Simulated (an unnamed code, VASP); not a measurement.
# CdSi2Te4 in VASP and in the unnamed code

```
Cd Si Te
1.0
     0.00000    5.94232    0.00000
     5.94232    0.00000    0.00000
     2.97116    2.97116   -5.93801
Cd Si Te
1 2 4
Direct
  0.00000 0.00000 0.00000
  0.50000 0.50000 0.00000
  0.75000 0.25000 0.50000
  0.37000 0.39000 0.74000
  0.61000 0.11000 0.26000
  0.89000 0.87000 0.74000
  0.13000 0.63000 0.26000
```

Alike in both runs: task single point; functional PBE; k mesh 4 × 4 × 4; no spin polarisation.

|  | VASP | unnamed code |
| --- | --- | --- |
| version | VASP 6.6.1 | unnamed code |
| potentials or method | VASP PAW PBE potentials, release 64 (Cd, Si, Te) | PAW plane waves |
| plane-wave cutoff (eV) | 520 | 420 |
| occupations | fermi-dirac, width 0.1 eV | fermi-dirac |
| valence electrons in the cell | 44 | 92 |

```csv
,VASP,unnamed code,unnamed code less VASP
gap on the k mesh at the Fermi level (eV),none,none,-
pressure (GPa),7.9,7.7,-0.14
"traceless stress, the component that is largest in VASP (GPa)",0.48,0.48,-0.007
rms of the force components (eV/Å),0.785,0.773,-0.0116
```

Atom by atom the forces differ by 0.012 eV/Å (rms over components). A gap of «none» marks a metal or a gap that the smearing closes. VASP's potentials hold 44 valence electrons a cell and the unnamed code's 92, so a difference there can come from the potentials and not from the codes.

Neither program's run includes spin-orbit coupling.

How long it took:

|  | VASP | unnamed code |
| --- | --- | --- |
| wall time | not given | 15 s |
| run on | 1 core | 1 thread |
| processor | Intel Xeon Platinum 8259CL (Skylake/Cascade Lake) | Arm Neoverse V1 |
| launch command | `mpirun -np 1 vasp_std > vasp.out` | `dft run input.yaml --threads 1 --pin off --max-ram 2560MiB --backend cpu --events-out ev --progress --plain --runs-dir out` |

Each time is that of a single run on a shared host, so it is rough. A time includes anything else that the run computed. The unnamed code was a development build. These times show the scale of the cost.
